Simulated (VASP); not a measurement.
# Tc in VASP: single point with PBE+D3(BJ)

Aim: the single point of Tc with PBE+D3(BJ).

All numbers are computed with VASP 6.6.1; they aren't measurements. Logs are shortened: lines on timing, memory, paths and dates and some standing lists are left out, and cuts for length are marked.

### 1 The cell of the first run

The cell holds a slab with vacuum, 18 atoms: a = 5.480 Å, b = 8.220 Å, c = 15.395 Å, α = 90.00°, β = 90.00°, γ = 60.00°.

### 2 Single point, PBE+D3(BJ)

File INCAR:

```
SYSTEM = Tc
ALGO     = Normal         ! electronic algorithm
EDIFF    = 1E-7           ! SCF threshold, eV
ENCUT    = 520            ! plane-wave cutoff, eV
GGA      = PE             ! functional
ISIF     = 2              ! what is computed and relaxed
ISMEAR   = -1             ! smearing method
IVDW     = 12             ! dispersion correction
LASPH    = .TRUE.         ! aspherical terms in the spheres
LCHARG   = .TRUE.         ! write CHGCAR
LELF     = .TRUE.         ! ELF
LREAL    = Auto         
LVHAR    = .TRUE.       
LWAVE    = .FALSE.        ! write WAVECAR
NBANDS   = 132            ! bands
NELM     = 100            ! most SCF steps
PREC     = Accurate       ! precision mode
SIGMA    = 0.1            ! smearing width, eV
```

File KPOINTS:

```
k-points
0
G
  3 2 1
  0 0 0
```

File POSCAR:

```
Tc
1.0
    5.4800000000      0.0000000000      0.0000000000
    4.1100000000      7.1187290000      0.0000000000
    0.0000000000      0.0000000000     15.3949600000
Tc
18
Direct
    0.0000000000      0.0000000000      0.0649562833
    0.5000000000      0.0000000000      0.0649562833
    0.0000000000      0.3333333333      0.0649562833
    0.5000000000      0.3333333333      0.0649562833
    0.0000000000      0.6666666667      0.0649562833
    0.5000000000      0.6666666667      0.0649562833
   -0.1666667046      0.2222222020      0.2032375192
    0.3333332954      0.2222222020      0.2032375192
   -0.1666667046      0.5555555354      0.2032375192
    0.3333332954      0.5555555354      0.2032375192
   -0.1666667046      0.8888888687      0.2032375192
    0.3333332954      0.8888888687      0.2032375192
    0.0000000136     -0.0000000414      0.3415105580
    0.5000000136     -0.0000000414      0.3415105580
    0.0000000136      0.3333332920      0.3415105580
    0.5000000136      0.3333332920      0.3415105580
    0.0000000136      0.6666666253      0.3415105580
    0.5000000136      0.6666666253      0.3415105580
```

Potentials or basis: VASP PAW PBE potentials, release 64 (Tc_pv).

Run with:

```
cat potpaw_PBE.64/Tc_pv/POTCAR > POTCAR
mpirun -np 1 vasp_std > vasp.out
```

OUTCAR:

```text
SYSTEM = Tc
   EDIFF = 1E-7
   ENCUT = 520
   GGA = PE
   ISIF = 2
   ISMEAR = -1
   IVDW = 12
   LASPH = .TRUE.
   LREAL = Auto
   NELM = 100
   PREC = Accurate
 IVDW          = 12

 ion  position               nearest neighbor table
   1  0.000  0.000  0.065-  12 2.65   7 2.65  11 2.65   2 2.74   2 2.74   3 2.74   5 2.74   6 2.74
                             4 2.74
   2  0.500  0.000  0.065-  11 2.65   8 2.65  12 2.65   1 2.74   1 2.74   4 2.74   6 2.74   5 2.74
                             3 2.74
   3  0.000  0.333  0.065-   8 2.65   9 2.65   7 2.65   4 2.74   4 2.74   1 2.74   2 2.74   6 2.74
                             5 2.74
   4  0.500  0.333  0.065-   7 2.65  10 2.65   8 2.65   3 2.74   3 2.74   2 2.74   1 2.74   5 2.74
                             6 2.74
   5  0.000  0.667  0.065-  10 2.65  11 2.65   9 2.65   6 2.74   6 2.74   1 2.74   2 2.74   4 2.74
                             3 2.74
   6  0.500  0.667  0.065-   9 2.65  12 2.65  10 2.65   5 2.74   5 2.74   2 2.74   1 2.74   3 2.74
                             4 2.74
   7  0.833  0.222  0.203-  16 2.65  15 2.65  13 2.65   4 2.65   1 2.65   3 2.65   8 2.74   8 2.74
                            11 2.74  12 2.74  10 2.74   9 2.74
   8  0.333  0.222  0.203-  15 2.65  16 2.65  14 2.65   3 2.65   2 2.65   4 2.65   7 2.74   7 2.74
                            12 2.74  11 2.74   9 2.74  10 2.74
   9  0.833  0.556  0.203-  18 2.65  17 2.65  15 2.65   6 2.65   3 2.65   5 2.65  10 2.74  10 2.74
[... 5 lines left out ...]
  12  0.333  0.889  0.203-  13 2.65  14 2.65  18 2.65   1 2.65   6 2.65   2 2.65  11 2.74  11 2.74
                            10 2.74   8 2.74   7 2.74   9 2.74
  13  0.000  1.000  0.342-  12 2.65  11 2.65   7 2.65  14 2.74  14 2.74  17 2.74  18 2.74  16 2.74
                            15 2.74
  14  0.500  1.000  0.342-  11 2.65  12 2.65   8 2.65  13 2.74  13 2.74  18 2.74  17 2.74  15 2.74
                            16 2.74
  15  0.000  0.333  0.342-   8 2.65   7 2.65   9 2.65  16 2.74  16 2.74  17 2.74  18 2.74  14 2.74
                            13 2.74
  16  0.500  0.333  0.342-   7 2.65   8 2.65  10 2.65  15 2.74  15 2.74  18 2.74  17 2.74  13 2.74
                            14 2.74
  17  0.000  0.667  0.342-  10 2.65   9 2.65  11 2.65  18 2.74  18 2.74  13 2.74  15 2.74  14 2.74
                            16 2.74
  18  0.500  0.667  0.342-   9 2.65  10 2.65  12 2.65  17 2.74  17 2.74  14 2.74  16 2.74  13 2.74
                            15 2.74

  LATTYP: Found a simple monoclinic cell.
 ALAT       =     5.4800000000
 B/A-ratio  =     2.8092992701
 C/A-ratio  =     1.3228756879
 COS(beta)  =    -0.1889822319

  Lattice vectors:

 A1 = (   5.4800000000,   0.0000000000,   0.0000000000)
 A2 = (   0.0000000000,   0.0000000000, -15.3949600000)
 A3 = (  -1.3700000000,   7.1187290000,   0.0000000000)

Analysis of symmetry for initial positions (statically):
=====================================================================
 Subroutine PRICEL returns following result:

  LATTYP: Found a hexagonal cell.
 ALAT       =     2.7400000519
 C/A-ratio  =     5.6185984336

  Lattice vectors:

 A1 = (  -1.3699999999,  -2.3729096664,   0.0000000000)
 A2 = (   2.7400000000,   0.0000000000,   0.0000000000)
 A3 = (   0.0000000000,   0.0000000000,  15.3949600000)

   6 primitive cells build up your supercell.

 Routine SETGRP: Setting up the symmetry group for a
 simple monoclinic supercell.

 Subroutine GETGRP returns: Found  2 space group operations
 (whereof  1 operations were pure point group operations)
 out of a pool of  4 trial point group operations.

The static configuration has the point symmetry C_1 .
 The point group associated with its full space group is C_1h.

Analysis of symmetry for dynamics (positions and initial velocities):
=====================================================================
 Subroutine PRICEL returns following result:

  LATTYP: Found a hexagonal cell.
 ALAT       =     2.7400000519
 C/A-ratio  =     5.6185984336

  Lattice vectors:

 A1 = (  -1.3699999999,  -2.3729096664,   0.0000000000)
 A2 = (   2.7400000000,   0.0000000000,   0.0000000000)
 A3 = (   0.0000000000,   0.0000000000,  15.3949600000)

   6 primitive cells build up your supercell.

 Routine SETGRP: Setting up the symmetry group for a
 simple monoclinic supercell.

 Subroutine GETGRP returns: Found  2 space group operations
 (whereof  1 operations were pure point group operations)
 out of a pool of  4 trial point group operations.

The dynamic configuration has the point symmetry C_1 .
 The point group associated with its full space group is C_1h.
[... 41 lines left out ...]
     0.060827251 -0.035118629  0.000000000     0.333333333 -0.000000000  0.000000000
     0.000000000  0.070237257  0.000000000     0.000000000  0.500000000  0.000000000
     0.000000000  0.000000000  0.064956323     0.000000000  0.000000000  1.000000000

  Length of vectors
     0.070237259  0.070237257  0.064956323

  Shift w.r.t. Gamma in fractional coordinates (k-lattice)
     0.000000000  0.000000000  0.000000000

 -----------------------------------------------------------------------------
|                                                                             |
|           W    W    AA    RRRRR   N    N  II  N    N   GGGG   !!!           |
|           W    W   A  A   R    R  NN   N  II  NN   N  G    G  !!!           |
|           W    W  A    A  R    R  N N  N  II  N N  N  G       !!!           |
|           W WW W  AAAAAA  RRRRR   N  N N  II  N  N N  G  GGG   !            |
|           WW  WW  A    A  R   R   N   NN  II  N   NN  G    G                |
|           W    W  A    A  R    R  N    N  II  N    N   GGGG   !!!           |
|                                                                             |
|     Your reciprocal lattice and k-lattice belong to different lattice       |
|     classes:                                                                |
|                                                                             |
|        The reciprocal lattice is simple monoclinic,                         |
|        whereas your k-lattice is hexagonal.                                 |
|                                                                             |
|     Results are often still useful ...                                      |
|                                                                             |
 -----------------------------------------------------------------------------

 Subroutine IBZKPT returns following result:
 ===========================================

 Found      4 irreducible k-points:

 Following reciprocal coordinates:
            Coordinates               Weight
  0.000000  0.000000  0.000000      1.000000
  0.333333  0.000000  0.000000      2.000000
  0.000000  0.500000  0.000000      1.000000
  0.333333  0.500000  0.000000      2.000000
   k-points           NKPTS =      4   k-points in BZ     NKDIM =      4   number of bands    NBANDS=    132
   number of dos      NEDOS =    301   number of ions     NIONS =     18
   total plane-waves  NPLWV = 322560
   dimension x,y,z NGX =    42 NGY =   64 NGZ =  120
   dimension x,y,z NGXF=    84 NGYF=  128 NGZF=  240
   ions per type =              18
   NGX,Y,Z   is equivalent  to a cutoff of  12.74, 12.94, 12.96 a.u.
   NGXF,Y,Z  is equivalent  to a cutoff of  25.48, 25.89, 25.92 a.u.
 SYSTEM =  Tc
   PREC   = accura    normal or accurate (medium, high low for compatibility)
   ISTART =      0    job   : 0-new  1-cont  2-samecut
   ICHARG =      2    charge: 1-file 2-atom 10-const
   ISPIN  =      1    spin polarized calculation?
   LNONCOLLINEAR =      F non collinear calculations
   LSORBIT =      F    spin-orbit coupling
   LASPH  =      T    aspherical Exc in radial PAW
   ENCUT  =  520.0 eV  38.22 Ry    6.18 a.u.  10.19 15.28 28.62*2*pi/ulx,y,z
   NELM   =    100;   NELMIN=  2; NELMDL= -5     # of ELM steps
   EDIFF  = 0.1E-06   stopping-criterion for ELM
   LREAL  =      T    real-space projection
   EDIFFG = 0.1E-05   stopping-criterion for IOM
   NSW    =      0    number of steps for IOM
   IBRION =     -1    ionic relax: 0-MD 1-quasi-New 2-CG
   NFREE  =      0    steps in history (QN), initial steepest desc. (CG)
   ISIF   =      2    stress and relaxation
   ISYM   =      2    0-nonsym 1-usesym 2-fastsym
   POTIM  = 0.5000    time-step for ionic-motion
   TEBEG  =    0.0;   TEEND  =   0.0 temperature during run
   PSTRESS=    0.0 pullay stress
   NELECT =     234.0000    total number of electrons
   NUPDOWN=      -1.0000    fix difference up-down
   EMIN   =  10.00;   EMAX   =-10.00  energy-range for DOS
   EFERMI =   0.00;   METHOD = LEGACY
   ISMEAR =    -1;   SIGMA  =   0.10  broadening in eV -4-tet -1-fermi 0-gaus
   EFERMI_NEDOS =   21; number of points for ismear=-14 and -15
   IALGO  =     38    algorithm
   IMIX   =      4    mixing-type and parameters
     AMIX     =   0.40;   BMIX     =  1.00
     AMIX_MAG =   1.60;   BMIX_MAG =  1.00
  volume/ion in A,a.u.               =      33.36       225.16
  Fermi-wavevector in a.u.,A,eV,Ry     =   1.195711  2.259566 19.452590  1.429725
  Thomas-Fermi vector in A             =   2.331670
   LORBIT       =      0    0 simple, 1 ext, 2 COOP (PROOUT), +10 PAW based schemes
   GGA     = PE    functional components
   LHFCALC =     F    Hartree Fock is set to
   AEXX    =    0.0000 exact exchange contribution
   IVDW    =    12    specifies the selected vdW correction
   LEPSILON=     F    determine dielectric tensor
   LRPA    =     F    only Hartree local field effects (RPA)
 non-spin polarized calculation
  energy-cutoff  :      520.00
  volume of cell :      600.57
 maximum number of plane-waves:     16197
 NGX is ok and might be reduce to    42

 number of electron     234.0000018 magnetization

 Free energy of the ion-electron system (eV)
  ---------------------------------------------------
  ext. energy  EPLUGINS =         0.00000000
  ---------------------------------------------------
  free energy    TOTEN  =      -173.71256882 eV

  energy without entropy =     -172.55965500  energy(sigma->0) =     -173.13611191

 E-fermi :   2.7341     XC(G=0):  -7.1763

 val. band max:        2.6268811224   @ k =   0.3333   0.5000   0.0000
 cond. band min:       2.7479215701   @ k =   0.0000   0.0000   0.0000
 fundamental gap:      0.1210404477
 Fermi energy:         2.7340516829

 k-point     1 :       0.0000    0.0000    0.0000
  band No.  band energies     occupation
      1     -36.7810      2.00000
      2     -36.7239      2.00000
      3     -36.6637      2.00000
      4     -36.6637      2.00000
      5     -36.5838      2.00000
      6     -36.5657      2.00000
[... 517 lines left out ...]
    128       3.7052      0.00012
    129       4.1936      0.00000
 [bands above 129 left out]

------------------------ aborting loop because EDIFF is reached ----------------------------------------

 Edisp (eV)   -7.62033

 E8    (eV) :    -3.6943

  FORCE on cell =-STRESS in cart. coord.  units (eV):
  Direction    XX          YY          ZZ          XY          YZ          ZX
  --------------------------------------------------------------------------------------
  -------------------------------------------------------------------------------------
  Total     -20.47229   -20.46308    -2.23505     0.00845     0.00000     0.00000
  in kB     -54.61543   -54.59086    -5.96260     0.02254     0.00000     0.00000
  external pressure =      -38.39 kB  Pullay stress =        0.00 kB

 VOLUME and BASIS-vectors are now :
 -----------------------------------------------------------------------------
  energy-cutoff  :      520.00
  volume of cell :      600.57
      direct lattice vectors                 reciprocal lattice vectors
     5.480000000  0.000000000  0.000000000     0.182481752 -0.105355886  0.000000000
     4.110000000  7.118729000  0.000000000     0.000000000  0.140474514  0.000000000
     0.000000000  0.000000000 15.394960000     0.000000000  0.000000000  0.064956323

 POSITION                                       TOTAL-FORCE (eV/Angst)
 -----------------------------------------------------------------------------------
      0.00000      0.00000      1.00000        -0.000105     -0.000151      0.065147
      2.74000      0.00000      1.00000        -0.000105     -0.000151      0.065147
      1.37000      2.37291      1.00000        -0.000105     -0.000151      0.065147
      4.11000      2.37291      1.00000        -0.000105     -0.000151      0.065147
      2.74000      4.74582      1.00000        -0.000105     -0.000151      0.065147
      5.48000      4.74582      1.00000        -0.000105     -0.000151      0.065147
[... 10 lines left out ...]
      2.74000      4.74582      5.25754        -0.000105     -0.000151     -0.065147
      5.48000      4.74582      5.25754        -0.000105     -0.000151     -0.065147
 -----------------------------------------------------------------------------------
    total drift:                                0.001414      0.003628     -0.754731

  FREE ENERGIE OF THE ION-ELECTRON SYSTEM (eV)
  ---------------------------------------------------
  free  energy   TOTEN  =      -181.3328953125 eV

  energy  without entropy=     -180.1799814915  energy(sigma->0) =     -180.75643840
```

It took 13 min on 1 thread of Intel Xeon Platinum 8488C (Sapphire Rapids), shared host; peak memory 0.77 GiB.

What came out:

```
Free energy                : -181.3329 eV
Largest force              : 0.065 eV/Å
Band gap on the k mesh     : zero (bands 117 and 118 overlap by 0.36 eV)
Dispersion energy per atom : -0.423 eV
```

Forces in eV/Å, atoms in the order of the input:
```
Tc   0.000  0.000  0.065
Tc   0.000  0.000  0.065
Tc   0.000  0.000  0.065
Tc   0.000  0.000  0.065
Tc   0.000  0.000  0.065
Tc   0.000  0.000  0.065
Tc   0.000  0.000  0.000
Tc   0.000  0.000  0.000
Tc   0.000  0.000  0.000
Tc   0.000  0.000  0.000
Tc   0.000  0.000  0.000
Tc   0.000  0.000  0.000
Tc   0.000  0.000 -0.065
Tc   0.000  0.000 -0.065
Tc   0.000  0.000 -0.065
Tc   0.000  0.000 -0.065
Tc   0.000  0.000 -0.065
Tc   0.000  0.000 -0.065
```

Caveat: the k points lie up to 0.44 Å⁻¹ apart; there is no dipole correction, which matters where the two faces differ.

The gap in the log of VASP goes by the Fermi energy; the results here count the filled bands.